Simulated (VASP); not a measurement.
Write the native input for VASP 6.6.1 that does the following.

```
Task                   : single point
Functional             : PBE
Potentials or basis    : VASP PAW PBE potentials, release 64 (N, Sb, Al)
Cutoff                 : 600 eV
k mesh                 : 4 × 8 × 4
Occupations            : fermi-dirac, width 0.02 eV
Spin                   : no spin polarisation
Dipole correction      : no
Further INCAR settings : ALGO = Normal; EDIFF = 1e-06; NBANDS = 26
```

The structure of Al4SbN3 lies in POSCAR:

```
Al4SbN3
1.0
    5.1039393130      0.0000000000      0.0330695914
    0.0000000000      3.1903148526      0.0000000000
    0.0350754516      0.0000000000      7.7118487145
N Sb Al
3 1 4
Direct
    0.0038556642      0.0000000000      0.2346387049
   -0.0110199622      0.5000000000      0.9037148366
    0.5006493546      0.5000000000      0.1486849393
    0.4675099593      0.0000000000      0.6141819644
    0.3561576871      0.0000000000      0.2491451417
    0.3602711439      0.5000000000      0.9235131148
    0.8774243053      0.5000000000      0.1517475023
    0.9451518479      0.0000000000      0.7743737961
```

One way to write it, as run:

INCAR

```
SYSTEM = Al4SbN3
ALGO = Normal
EDIFF = 1E-6
ENCUT = 600
GGA = PE
GGA_COMPAT = .False.
ISIF = 2
ISMEAR = -1
LASPH = .True.
LCHARG = .False.
LREAL = .False.
LWAVE = .False.
NBANDS = 26
NELM = 120
PREC = Accurate
SIGMA = 0.02
```

KPOINTS

```
k-points
0
Gamma
  4 8 4
  0 0 0
```

Potentials or basis: VASP PAW PBE potentials, release 64 (N, Sb, Al).

The run is started by

```bash
$ cat potpaw_PBE.64/N/POTCAR potpaw_PBE.64/Sb/POTCAR potpaw_PBE.64/Al/POTCAR > POTCAR
$ mpirun -np 1 vasp_std > vasp.out
```

It gave:

```yaml
Pressure: -0.1 GPa
Largest_force: 0.024 eV/Å
Band_gap_on_the_k_mesh: zero (bands 16 and 17 overlap by 1.25 eV)
```

Caveat: spin-orbit coupling is left out, which moves the levels of the heavy elements.

Run time: 3.8 min on 1 thread of Oxide Virtual Turin-like Processor (shared host), peak memory 0.33 GiB.
